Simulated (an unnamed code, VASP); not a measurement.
BiTe in VASP and in the unnamed code

File POSCAR:

```
BiTe
1.0
    2.4227077728      1.3987509848      3.3172919545
   -2.4227077728      1.3987509848      3.3172919545
    0.0000000000     -2.7975019696      3.3172919545
Bi Te
1 1
Direct
    0.5000000000      0.5000000000      0.5000000000
    0.0000000000      0.0000000000      0.0000000000
```

INCAR.step1

```
SYSTEM = BiTe
  ALGO = Normal
  EDIFF = 1E-5
  ENCUT = 520
  GGA = PE
  ISIF = 2
  ISMEAR = -1
  LASPH = .TRUE.
  LCHARG = .FALSE.
  LREAL = .FALSE.
  LWAVE = .TRUE.
  NBANDS = 18
  NELM = 80
  PREC = Accurate
  SIGMA = 0.05
```

The input INCAR.step2:

```
SYSTEM = BiTe
  AEXX = 0.15
  ALGO = Normal
  EDIFF = 1E-6
  ENCUT = 520
  GGA = PE
  HFSCREEN = 0.2078699
  ISIF = 2
  ISMEAR = -1
  ISTART = 1
  LASPH = .TRUE.
  LCHARG = .FALSE.
  LHFCALC = .TRUE.
  LREAL = .FALSE.
  LWAVE = .FALSE.
  NBANDS = 18
  NELM = 80
  PREC = Accurate
  PRECFOCK = Normal
  SIGMA = 0.05
```

Contents of KPOINTS:

```
k-points
0
G
  4 4 4
  0 0 0
```

Contents of input.yaml:

```yaml
crystal:
  lattice:
    - [2.4227077728, 1.3987509848, 3.3172919545]
    - [-2.4227077728, 1.3987509848, 3.3172919545]
    - [0.0, -2.7975019696, 3.3172919545]
  atoms:
    - { symbol: Bi, position: [0.5, 0.5, 0.5] }
    - { symbol: Te, position: [0.0, 0.0, 0.0] }
hamiltonian:
  xc:
    exchange: pbe
    correlation: pbe
    exx: { coeff: 0.15, omega: 0.2078699 }
  pseudopotentials: { kind: paw }
kpoints:
  mp_grid: { grid: [4, 4, 4] }
scf:
  occupations: { method: fermi_dirac, width: 0.05 }
output:
  forces: true
  stress: true
  eigenvalues: true
  write_density: true
  write_potential: true
  elf: true
  volumetric_format: npy
```

Alike in both runs: task single point; functional PBE-based screened hybrid with a share of 0.15 of exact exchange and HFSCREEN = 0.2078699; k mesh 4 × 4 × 4; occupations fermi-dirac, width 0.05 eV; no spin polarisation.

|  | VASP | unnamed code |
| --- | --- | --- |
| version | VASP 6.6.1 | unnamed code |
| potentials or method | VASP PAW PBE potentials, release 64 (Bi_d, Te) | unnamed-code PAW |
| plane-wave cutoff (eV) | 520 | 420 |
| valence electrons in the cell | 21 | 31 |

```csv
,VASP,unnamed code,unnamed code less VASP
gap on the k mesh at the Fermi level (eV),none,none,-
pressure (GPa),-1.2,-1.1,+0.14
"traceless stress, the component that is largest in VASP (GPa)",0.32,0.28,-0.036
```

VASP's potentials were made for PBE, not for PBE-based screened hybrid. A gap of «none» marks a metal or a gap that the smearing closes. VASP's potentials hold 21 valence electrons a cell and the unnamed code's 31, so a difference there can come from the potentials and not from the codes.

The k mesh is coarse, so the values compare programs but aren't converged. Spin-orbit coupling is off throughout.

Run times:

- unnamed code: 14 s of wall time on 2 threads of an Arm Neoverse V2, started by `dft run input.yaml --threads 2 --pin off --max-ram 5632MiB --backend cpu --events-out ev --progress --plain --runs-dir out`.

Each run was timed once on a shared host, so it is rough. A time includes anything else that the run computed. The unnamed code was a development build. These times show the scale of the cost.
